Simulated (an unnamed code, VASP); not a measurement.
Ta2N: VASP beside the unnamed code

```xyz
9
Lattice="5.3145 -0.0442 0.0166 -2.6956 4.5237 -0.0420 0.0155 -0.0363 4.8386" Properties=species:S:1:pos:R:3 pbc="T T T"
Ta    1.6827    2.9368    3.6607
Ta   -0.8974    1.4827    3.6186
Ta    1.8037   -0.0109    3.6784
Ta    0.8571    1.5183    1.2778
Ta   -1.7915    3.0187    1.1860
Ta    3.5695   -0.0419    1.2456
N     2.6705    1.4696    2.4760
N    -0.0537    2.9438    2.3732
N     0.0217    0.0300   -0.0315
```

Change from the starting cell: kmesh displaced: [2, 2, 2] Gamma-centred.

Alike in both runs: task single point; functional PBE; k mesh 2 × 2 × 2; occupations gaussian, width 0.1 eV; no spin polarisation.

```csv
,VASP,unnamed code
version,VASP 6.6.1,unnamed code
potentials or method,"VASP PAW PBE potentials, release 64 (Ta_pv, N)","scalar-relativistic, plane waves, PAW"
plane-wave cutoff (eV),520,420
valence electrons in the cell,81,93
```

```csv
,VASP,unnamed code,unnamed code less VASP
gap on the k mesh at the Fermi level (eV),none,none,-
pressure (GPa),17.1,16.5,-0.61
"traceless stress, the component that is largest in VASP (GPa)",4.86,4.89,+0.035
rms of the force components (eV/Å),0.837,0.829,-0.0076
```

Atom by atom the forces differ by 0.011 eV/Å (rms over components). A gap of «none» marks a metal or a gap that the smearing closes. The functional is the same, so the differences come from potentials, cutoffs and numerics. VASP's potentials hold 81 valence electrons a cell and the unnamed code's 93, so a difference there can come from the potentials and not from the codes.

The k mesh is coarse, so the values compare programs but aren't converged. Spin-orbit coupling is off throughout.

How long it took:

- unnamed code: 4.2 s of wall time on 2 threads of an Intel Xeon at 2.5 GHz (Skylake/Cascade Lake), started by `dft run input.yaml --threads 2 --pin off --max-ram 5120MiB --backend cpu --events-out ev --progress --plain --runs-dir out`.

Each run was timed once on a host shared with other jobs, which can slow it. A run may also have computed things that aren't shown. The unnamed code was a development build.
